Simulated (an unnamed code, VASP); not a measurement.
# CdSb2O4: VASP beside the unnamed code

```xyz
7
Lattice="0.0158 -3.4266 -0.0056 -5.5958 1.7393 0.0082 2.6855 -0.0228 -6.2464" Properties=species:S:1:pos:R:3 pbc="T T T"
Cd   -4.2373   -1.6986   -3.1206
Sb   -1.7890    0.0249   -1.4573
Sb   -1.1058   -1.7349   -4.7860
O     0.0916   -0.0085   -5.1229
O    -0.2520   -1.7250   -2.9614
O    -2.9864   -1.7016   -1.1213
O    -2.6420    0.0148   -3.2825
```

Change from the starting cell: cell x1, atoms moved at random (sigma 0.15 Å) and cell strained at random (1.5 %), then relaxed without symmetry.

Alike in both runs: functional PBE; k mesh 4 × 4 × 2; occupations gaussian, width 0.1 eV; no spin polarisation.

The unnamed code relaxed the structure, and its values are those at the end. VASP's run is a single point on that final structure, the one shown.

```csv
,VASP,unnamed code
version,VASP 6.6.1,unnamed code
potentials or method,"VASP PAW PBE potentials, release 64 (Cd_sv_GW, Sb_d_GW, O)","scalar-relativistic, plane waves, PAW"
plane-wave cutoff (eV),700,420
valence electrons in the cell,74,74
```

```tsv
	VASP	unnamed code	unnamed code less VASP
gap on the k mesh at the Fermi level (eV)	2.13	2.14	+0.003
least direct gap on the mesh (eV)	2.13	2.14	+0.003
pressure (GPa)	0.0	0.0	+0.01
rms of the force components (eV/Å)	0.029	0.005	-0.0237
```

With one functional, cell and mesh, what is left measures potentials, basis and numerics.

The k mesh is coarse, so the values compare programs but aren't converged. Neither program's run includes spin-orbit coupling.

Time and hardware:

|  | VASP | unnamed code |
| --- | --- | --- |
| wall time | not given | 44 s |
| run on | 1 core | 1 thread |
| processor | AMD EPYC 9R45 (Zen 5) | Intel Xeon 6975P-C (Granite Rapids) |
| launch command | `mpirun -np 1 vasp_std > vasp.out` | `dft run input.yaml --threads 1 --pin off --max-ram 2560MiB --backend cpu --events-out ev --progress --plain --runs-dir out` |

Each time is that of a single run on a host shared with other jobs, which can slow it. The unnamed code's time covers its whole relaxation, of 8 steps. The unnamed code was a development build. These times show the scale of the cost.
